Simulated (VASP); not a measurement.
# Si2Ge (P-3m1) in VASP: notebook

Aim: see how the results for Si2Ge move with the level of theory and the settings. Levels: PBE, LDA. Tasks: single point.

All numbers are computed with VASP 6.6.1; they aren't measurements. Logs are shortened: lines on timing, memory, paths and dates and some standing lists are left out, and cuts for length are marked.

## 1. The cell of the first run

The structure is trigonal, space group P-3m1 (No. 164). Conventional cell: a = 3.899 Å, b = 3.899 Å, c = 9.554 Å, α = 90.00°, β = 90.00°, γ = 120.00°. Within 3.1 Å of Si (site symmetry 3m) lie 3 Si at 2.38 Å and 1 Ge at 2.40 Å. Si (site symmetry 3m) has 4 Si at 2.36 to 2.38 Å within 3.1 Å. Ge (site symmetry 3m) has 1 Si at 2.40 Å and 3 Ge at 2.41 Å within 3.2 Å.

## 2. Single point, PBE

Input file INCAR:

```
SYSTEM = Si2Ge
PREC     = Accurate       ! precision mode
ENCUT    = 500            ! plane-wave cutoff, eV
EDIFF    = 1E-6           ! SCF threshold, eV
ISMEAR   = -1             ! smearing method
SIGMA    = 0.2            ! smearing width, eV
LREAL    = .False.        ! projectors in reciprocal space
LASPH    = .True.         ! aspherical terms in the spheres
NELM     = 120            ! most SCF steps
ALGO     = Normal         ! electronic algorithm
ISIF     = 2              ! what is computed and relaxed
LWAVE    = .False.        ! write WAVECAR
LCHARG   = .False.        ! write CHGCAR
GGA      = PE             ! functional
NBANDS   = 31             ! bands
GGA_COMPAT= .False.
```

Input file KPOINTS:

```
regular mesh
0
Gamma
  6 6 2
  0 0 0
```

Input file POSCAR:

```
Si2Ge
1.0
    3.8994911291      0.0000000000      0.0000000000
   -1.9497455645      3.3770583796      0.0000000000
    0.0000000000      0.0000000000      9.5539021419
Si Ge
4 2
Direct
    0.3333333333      0.6666666667      0.7034775588
    0.0000000000      0.0000000000      0.3763791991
    0.0000000000      0.0000000000      0.6236208009
    0.6666666667      0.3333333333      0.2965224412
    0.6666666667      0.3333333333      0.0454279632
    0.3333333333      0.6666666667      0.9545720368
```

Potentials or basis: VASP PAW PBE potentials, release 64 (Si, Ge_d).

Run with:

```
$ cat potpaw_PBE.64/Si/POTCAR potpaw_PBE.64/Ge_d/POTCAR > POTCAR
$ mpirun -np 1 vasp_std > vasp.out
```

OUTCAR:

```text
SYSTEM = Si2Ge
   PREC = Accurate
   ENCUT = 500
   EDIFF = 1E-6
   ISMEAR = -1
   LREAL = .False.
   LASPH = .True.
   NELM = 120
   ISIF = 2
   GGA = PE

 ion  position               nearest neighbor table
   1  0.333  0.667  0.703-   3 2.38   3 2.38   3 2.38   6 2.40
   2  0.000  0.000  0.376-   3 2.36   4 2.38   4 2.38   4 2.38
   3  0.000  0.000  0.624-   2 2.36   1 2.38   1 2.38   1 2.38
   4  0.667  0.333  0.297-   2 2.38   2 2.38   2 2.38   5 2.40
   5  0.667  0.333  0.045-   4 2.40   6 2.41   6 2.41   6 2.41
   6  0.333  0.667  0.955-   1 2.40   5 2.41   5 2.41   5 2.41

  LATTYP: Found a hexagonal cell.
 ALAT       =     3.8994911291
 C/A-ratio  =     2.4500381782

  Lattice vectors:

 A1 = (   3.8994911291,   0.0000000000,   0.0000000000)
 A2 = (  -1.9497455645,   3.3770583796,   0.0000000000)
 A3 = (   0.0000000000,   0.0000000000,   9.5539021419)

Analysis of symmetry for initial positions (statically):
=====================================================================
 Subroutine PRICEL returns:
 Original cell was already a primitive cell.

 Routine SETGRP: Setting up the symmetry group for a
 hexagonal supercell.

 Subroutine GETGRP returns: Found 12 space group operations
 (whereof 12 operations were pure point group operations)
 out of a pool of 24 trial point group operations.

The static configuration has the point symmetry D_3d.

Analysis of symmetry for dynamics (positions and initial velocities):
=====================================================================
 Subroutine PRICEL returns:
 Original cell was already a primitive cell.

 Routine SETGRP: Setting up the symmetry group for a
 hexagonal supercell.

 Subroutine GETGRP returns: Found 12 space group operations
 (whereof 12 operations were pure point group operations)
 out of a pool of 24 trial point group operations.

The dynamic configuration has the point symmetry D_3d.

 Subroutine INISYM returns: Found 12 space group operations
 (whereof 12 operations are pure point group operations),
 and found     1 'primitive' translations

----------------------------------------------------------------------------------------

                                     Primitive cell

  volume of cell :     125.8135

  direct lattice vectors                    reciprocal lattice vectors
     3.899491129  0.000000000  0.000000000     0.256443717  0.148057849  0.000000000
    -1.949745564  3.377058380  0.000000000     0.000000000  0.296115698  0.000000000
     0.000000000  0.000000000  9.553902142     0.000000000  0.000000000  0.104669274

  length of vectors
     3.899491129  3.899491129  9.553902142     0.296115698  0.296115698  0.104669274

  position of ions in fractional coordinates (direct lattice)
     0.333333333  0.666666667  0.703477559
     0.000000000  0.000000000  0.376379199
     0.000000000  0.000000000  0.623620801
     0.666666667  0.333333333  0.296522441
     0.666666667  0.333333333  0.045427963
     0.333333333  0.666666667  0.954572037

  ion indices of the primitive-cell ions
   primitive index   ion index
                 1           1
                 2           2
                 3           3
                 4           4
                 5           5
                 6           6

----------------------------------------------------------------------------------------

 KPOINTS: regular mesh

Automatic generation of k-mesh.
 Grid dimensions read from file:
 generate k-points for:    6    6    2

 Generating k-lattice:

  Cartesian coordinates                     Fractional coordinates (reciprocal lattice)
     0.042740620  0.024676308  0.000000000     0.166666667 -0.000000000  0.000000000
     0.000000000  0.049352616  0.000000000     0.000000000  0.166666667  0.000000000
     0.000000000  0.000000000  0.052334637     0.000000000  0.000000000  0.500000000

  Length of vectors
     0.049352616  0.049352616  0.052334637

  Shift w.r.t. Gamma in fractional coordinates (k-lattice)
     0.000000000  0.000000000  0.000000000

 Subroutine IBZKPT returns following result:
 ===========================================

 Found     14 irreducible k-points:

 Following reciprocal coordinates:
            Coordinates               Weight
  0.000000  0.000000  0.000000      1.000000
  0.166667  0.000000  0.000000      6.000000
  0.333333  0.000000  0.000000      6.000000
  0.500000  0.000000  0.000000      3.000000
  0.166667  0.166667  0.000000      6.000000
  0.333333  0.166667  0.000000     12.000000
  0.333333  0.333333  0.000000      2.000000
  0.000000  0.000000  0.500000      1.000000
  0.166667  0.000000  0.500000      6.000000
  0.333333  0.000000  0.500000      6.000000
  0.500000  0.000000  0.500000      3.000000
  0.166667  0.166667  0.500000      6.000000
  0.333333  0.166667  0.500000     12.000000
  0.333333  0.333333  0.500000      2.000000
   k-points           NKPTS =     14   k-points in BZ     NKDIM =     14   number of bands    NBANDS=     31
   number of dos      NEDOS =    301   number of ions     NIONS =      6
   total plane-waves  NPLWV =  54880
   dimension x,y,z NGX =    28 NGY =   28 NGZ =   70
   dimension x,y,z NGXF=    56 NGYF=   56 NGZF=  140
   ions per type =               4   2
   NGX,Y,Z   is equivalent  to a cutoff of  11.94, 11.94, 12.18 a.u.
   NGXF,Y,Z  is equivalent  to a cutoff of  23.87, 23.87, 24.36 a.u.
 SYSTEM =  Si2Ge
   PREC   = accura    normal or accurate (medium, high low for compatibility)
   ISTART =      0    job   : 0-new  1-cont  2-samecut
   ICHARG =      2    charge: 1-file 2-atom 10-const
   ISPIN  =      1    spin polarized calculation?
   LNONCOLLINEAR =      F non collinear calculations
   LSORBIT =      F    spin-orbit coupling
   LASPH  =      T    aspherical Exc in radial PAW
   ENCUT  =  500.0 eV  36.75 Ry    6.06 a.u.   7.11  7.11 17.42*2*pi/ulx,y,z
   NELM   =    120;   NELMIN=  2; NELMDL= -5     # of ELM steps
   EDIFF  = 0.1E-05   stopping-criterion for ELM
   LREAL  =      F    real-space projection
   EDIFFG = 0.1E-04   stopping-criterion for IOM
   NSW    =      0    number of steps for IOM
   IBRION =     -1    ionic relax: 0-MD 1-quasi-New 2-CG
   NFREE  =      0    steps in history (QN), initial steepest desc. (CG)
   ISIF   =      2    stress and relaxation
   ISYM   =      2    0-nonsym 1-usesym 2-fastsym
   POTIM  = 0.5000    time-step for ionic-motion
   TEBEG  =    0.0;   TEEND  =   0.0 temperature during run
   PSTRESS=    0.0 pullay stress
   NELECT =      44.0000    total number of electrons
   NUPDOWN=      -1.0000    fix difference up-down
   EMIN   =  10.00;   EMAX   =-10.00  energy-range for DOS
   EFERMI =   0.00;   METHOD = LEGACY
   ISMEAR =    -1;   SIGMA  =   0.20  broadening in eV -4-tet -1-fermi 0-gaus
   EFERMI_NEDOS =   21; number of points for ismear=-14 and -15
   IALGO  =     38    algorithm
   IMIX   =      4    mixing-type and parameters
     AMIX     =   0.40;   BMIX     =  1.00
     AMIX_MAG =   1.60;   BMIX_MAG =  1.00
  volume/ion in A,a.u.               =      20.97       141.51
  Fermi-wavevector in a.u.,A,eV,Ry     =   1.153409  2.179627 18.100539  1.330352
  Thomas-Fermi vector in A             =   2.290053
   LORBIT       =      0    0 simple, 1 ext, 2 COOP (PROOUT), +10 PAW based schemes
   GGA     = PE    functional components
   LHFCALC =     F    Hartree Fock is set to
   AEXX    =    0.0000 exact exchange contribution
   IVDW    =     0    specifies the selected vdW correction
   LEPSILON=     F    determine dielectric tensor
   LRPA    =     F    only Hartree local field effects (RPA)
 non-spin polarized calculation
  energy-cutoff  :      500.00
  volume of cell :      125.81
 maximum number of plane-waves:      3248
   NGX = 15   NGY = 15   NGZ = 35

 number of electron      43.9999996 magnetization

 Free energy of the ion-electron system (eV)
  ---------------------------------------------------
  ext. energy  EPLUGINS =         0.00000000
  ---------------------------------------------------
  free energy    TOTEN  =       -30.58495796 eV

  energy without entropy =      -30.51940932  energy(sigma->0) =      -30.55218364

 E-fermi :   5.7564     XC(G=0):  -9.5872

 val. band max:        5.6036937084   @ k =   0.0000   0.0000   0.0000
 cond. band min:       6.1566340126   @ k =   0.5000   0.0000   0.0000
 fundamental gap:      0.5529403042
 Fermi energy:         5.7564327951

 k-point     1 :       0.0000    0.0000    0.0000
  band No.  band energies     occupation
      1     -18.9830      2.00000
      2     -18.9830      2.00000
      3     -18.8972      2.00000
      4     -18.8972      2.00000
      5     -18.8215      2.00000
      6     -18.8152      2.00000
[... 23 lines left out ...]
     30       8.7274      0.00000
     31       9.5019      0.00000

 k-point     2 :       0.1667    0.0000    0.0000
  band No.  band energies     occupation
      1     -18.9889      2.00000
      2     -18.9820      2.00000
      3     -18.8898      2.00000
      4     -18.8787      2.00000
      5     -18.8258      2.00000
      6     -18.8101      2.00000
[... 23 lines left out ...]
     30       9.7272      0.00000
     31       9.9295      0.00000

 k-point     3 :       0.3333    0.0000    0.0000
  band No.  band energies     occupation
      1     -18.9950      2.00000
      2     -18.9679      2.00000
      3     -18.8879      2.00000
      4     -18.8600      2.00000
      5     -18.8436      2.00000
      6     -18.7704      2.00000
[... 23 lines left out ...]
     30      10.5354      0.00000
     31      10.8971      0.00000

 k-point     4 :       0.5000    0.0000    0.0000
  band No.  band energies     occupation
      1     -18.9965      2.00000
      2     -18.9472      2.00000
      3     -18.9022      2.00000
      4     -18.8791      2.00000
      5     -18.8229      2.00000
      6     -18.7629      2.00000
[... 295 lines left out ...]
     30      10.2017      0.00000
     31      10.8387      0.00000

 k-point    13 :       0.3333    0.1667    0.5000
  band No.  band energies     occupation
      1     -19.0079      2.00000
      2     -18.9422      2.00000
      3     -18.8983      2.00000
      4     -18.8559      2.00000
      5     -18.8229      2.00000
      6     -18.7759      2.00000
[... 23 lines left out ...]
     30      10.6979      0.00000
     31      11.0280      0.00000

 k-point    14 :       0.3333    0.3333    0.5000
  band No.  band energies     occupation
      1     -19.0164      2.00000
      2     -18.9180      2.00000
      3     -18.9180      2.00000
      4     -18.8075      2.00000
      5     -18.8075      2.00000
      6     -18.8005      2.00000
[... 23 lines left out ...]
     30      11.2513      0.00000
     31      11.5294      0.00000

------------------------ aborting loop because EDIFF is reached ----------------------------------------

  FORCE on cell =-STRESS in cart. coord.  units (eV):
  Direction    XX          YY          ZZ          XY          YZ          ZX
  --------------------------------------------------------------------------------------
  -------------------------------------------------------------------------------------
  Total        1.5156196      1.5156196      1.2393522      0.0000000     -0.0000000     -0.0000000
  in kB       19.3007197     19.3007197     15.7825813      0.0000000     -0.0000000     -0.0000000
  external PRESSURE =      18.1280069 kB  Pullay stress =       0.0000000 kB

 VOLUME and BASIS-vectors are now :
 -----------------------------------------------------------------------------
  energy-cutoff  :      500.00
  volume of cell :      125.81
      direct lattice vectors                 reciprocal lattice vectors
     3.899491129  0.000000000  0.000000000     0.256443717  0.148057849  0.000000000
    -1.949745564  3.377058380  0.000000000     0.000000000  0.296115698  0.000000000
     0.000000000  0.000000000  9.553902142     0.000000000  0.000000000  0.104669274

 POSITION                                       TOTAL-FORCE (eV/Angst)
 -----------------------------------------------------------------------------------
     -0.00000      2.25137      6.72096         0.000000      0.000000     -0.116540
      0.00000      0.00000      3.59589         0.000000      0.000000     -0.018605
      0.00000      0.00000      5.95801         0.000000      0.000000      0.018605
      1.94975      1.12569      2.83295         0.000000     -0.000000      0.116540
      1.94975      1.12569      0.43401        -0.000000      0.000000      0.142189
     -0.00000      2.25137      9.11989         0.000000     -0.000000     -0.142189
 -----------------------------------------------------------------------------------
    total drift:                                0.000000     -0.000000      0.000000

  FREE ENERGIE OF THE ION-ELECTRON SYSTEM (eV)
  ---------------------------------------------------
  free  energy   TOTEN  =       -30.5849579578 eV

  energy  without entropy=      -30.5194093248  energy(sigma->0) =      -30.55218364
```

Wall time 42 s (1 thread of Intel Xeon 8481C, shared host); peak memory 0.23 GiB.

Results:

| Property | Result |
| --- | --- |
| Free energy | -30.5850 eV |
| Pressure | 1.8 GPa |
| Largest force | 0.142 eV/Å |
| Band gap on the k mesh | 0.55 eV (least direct gap 1.00 eV) |

Forces in eV/Å, atoms in the order of the input:
```
Si   0.000  0.000 -0.117
Si   0.000  0.000 -0.019
Si   0.000  0.000  0.019
Si   0.000  0.000  0.117
Ge   0.000  0.000  0.142
Ge   0.000  0.000 -0.142
```

A k mesh can miss the band edges.

## 3. Single point, LDA

Input file INCAR:

```
SYSTEM = Si2Ge
PREC = Accurate
ENCUT = 500
EDIFF = 1E-6
ISMEAR = 0
SIGMA = 0.01
LREAL = .FALSE.
LASPH = .TRUE.
NELM = 120
ALGO = Normal
ISIF = 2
LWAVE = .FALSE.
LCHARG = .FALSE.
GGA = CA
NBANDS = 31
GGA_COMPAT = .FALSE.
```

Input file KPOINTS:

```
Automatic mesh
0
G
  6 6 2
  0 0 0
```

POSCAR is that of step 2.

Potentials or basis: VASP PAW LDA potentials, release 64 (Si, Ge_d).

Run with:

```
$ cat potpaw_LDA.64/Si/POTCAR potpaw_LDA.64/Ge_d/POTCAR > POTCAR
$ mpirun -np 1 vasp_std > vasp.out
```

Run time: 47 s. Hardware: 1 thread of AMD EPYC (Zen 3), shared host; peak memory 0.17 GiB.

It converged, with:

```
Free energy            : -34.1011 eV
Pressure               : -2.1 GPa
Largest force          : 0.006 eV/Å
Band gap on the k mesh : 0.44 eV (least direct gap 0.88 eV)
```

Forces on the atoms (eV/Å):
```
Si   0.000  0.000 -0.006
Si   0.000  0.000 -0.001
Si   0.000  0.000  0.001
Si   0.000  0.000  0.006
Ge   0.000  0.000 -0.005
Ge   0.000  0.000  0.005
```

Stress tensor (GPa, compression positive):
```
-1.92  0.00  0.00
 0.00 -1.92  0.00
 0.00  0.00 -2.37
```

Levels at points of the mesh, in eV from the valence-band top:
```tsv
k point	band 18	band 19	band 20	band 21	band 22	band 23	band 24	band 25	band 26	band 27
(0.00, 0.00, 0.00)	-1.09	-1.09	-0.14	0.00	0.00	0.88	1.05	2.01	2.31	2.31
(0.50, 0.00, 0.00)	-3.08	-3.05	-2.97	-2.07	-1.81	0.44	0.50	1.56	1.95	3.76
(0.00, 0.00, 0.50)	-1.48	-0.82	-0.82	-0.29	-0.29	0.82	1.70	1.73	2.83	2.83
(0.50, 0.00, 0.50)	-3.79	-2.88	-2.64	-1.40	-1.35	0.58	0.82	1.07	2.38	2.62
```

A k mesh can miss the band edges.
